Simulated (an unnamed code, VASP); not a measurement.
# CS2: VASP beside the unnamed code

```
CELL_PARAMETERS angstrom
3.64579 -2.99431 0.00000
3.64579 2.99431 0.00000
0.00000 0.00000 9.85126
ATOMIC_POSITIONS crystal
S 0.18152 0.81848 0.88687
S 0.31848 0.68152 0.38687
S 0.68152 0.31848 0.61313
S 0.81848 0.18152 0.11313
C 0.50000 0.50000 0.50000
C 0.00000 0.00000 0.00000
```

Alike in both runs: task relaxation of cell and atoms; functional PBE; dispersion D3(BJ); k mesh 6 × 6 × 3; occupations fermi-dirac, width 0.05 eV; no spin polarisation.

|  | VASP | unnamed code |
| --- | --- | --- |
| version | VASP 6.6.1 | unnamed code |
| potentials or method | VASP PAW PBE potentials, release 64 (S, C) | unnamed-code PAW |
| plane-wave cutoff (eV) | 600 | 420 |
| valence electrons in the cell | 32 | 32 |

The unnamed code gave:

| Item | Value |
| --- | --- |
| gap on the k mesh at the Fermi level, each at its own relaxed structure (eV) | 2.89 |
| relaxed volume (Å³/atom) | 25.67 |
| relaxed length of the cell vector where the two differ most in proportion (Å) | 9.245 |

Q: What did VASP give for the same quantities?

A: gap on the k mesh at the Fermi level, each at its own relaxed structure (eV): 2.83; relaxed volume (Å³/atom): 25.40; relaxed length of the cell vector where the two differ most in proportion (Å): 9.061.

Noted on VASP's run: the volume moved by over 15 %. Noted on the unnamed code's run: the volume moved by over 15 %; odd divisions of the mesh miss points on the zone boundary, where band edges often lie, so the gap on the mesh can be too wide; the plane-wave basis is chosen anew once the cell has moved, so the energies of steps on either side of that aren't comparable.

How long it took:

- unnamed code: 48 s of wall time on 2 threads of an Arm Neoverse V2, started by `dft run input.yaml --threads 2 --pin off --max-ram 5632MiB --backend cpu --events-out ev --progress --plain --runs-dir out`.

Each run was timed once on a host shared with other jobs, which can slow it. The unnamed code's time covers its whole relaxation, of 14 steps. The unnamed code was a development build.
